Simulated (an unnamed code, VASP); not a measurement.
AgCl in VASP and in the unnamed code

```xyz
2
Lattice="0.0000 2.8078 2.8078 2.7731 0.0347 2.7731 2.7731 2.7731 0.0347" Properties=species:S:1:pos:R:3 pbc="T T T"
Ag    2.7731    2.8078    2.8078
Cl    0.0000    0.0000    0.0000
```

Change from the starting cell: strain +0.0250 x Voigt [0, 0, 0, 1, 0, 0], atoms carried along.

Alike in both runs: task single point; functional PBE; k mesh 8 × 8 × 8; occupations gaussian, width 0.05 eV; no spin polarisation.

```csv
,VASP,unnamed code
version,VASP 6.6.1,unnamed code
potentials or method,"VASP PAW PBE potentials, release 64 (Ag, Cl)","scalar-relativistic, plane waves, PAW"
plane-wave cutoff (eV),520,420
valence electrons in the cell,18,26
```

The unnamed code gave:

| Property | Result |
| --- | --- |
| gap on the k mesh at the Fermi level (eV) | 0.89 |
| least direct gap on the mesh (eV) | 3.16 |
| pressure (GPa) | 1.6 |
| traceless stress, the component that is largest in VASP (GPa) | -0.13 |

Q: Which values does VASP return?

A: gap on the k mesh at the Fermi level (eV): 0.89; least direct gap on the mesh (eV): 3.16; pressure (GPa): 1.5; traceless stress, the component that is largest in VASP (GPa): -0.13.

VASP's potentials hold 18 valence electrons a cell and the unnamed code's 26, so a difference there can come from the potentials and not from the codes.

Run times:

|  | VASP | unnamed code |
| --- | --- | --- |
| wall time | not given | 3.9 s |
| run on | 1 core | 1 thread |
| processor | Intel Xeon Platinum 8259CL (Skylake/Cascade Lake) | not recorded |
| launch command | `mpirun -np 1 vasp_std > vasp.out` | `dft run input.yaml --threads 1 --pin off --max-ram 1228MiB --backend cpu --events-out ev --progress --plain --runs-dir out` |

Each time is that of a single run on a shared host, so it is rough. A time includes anything else that the run computed. The unnamed code was a development build. These times show the scale of the cost.
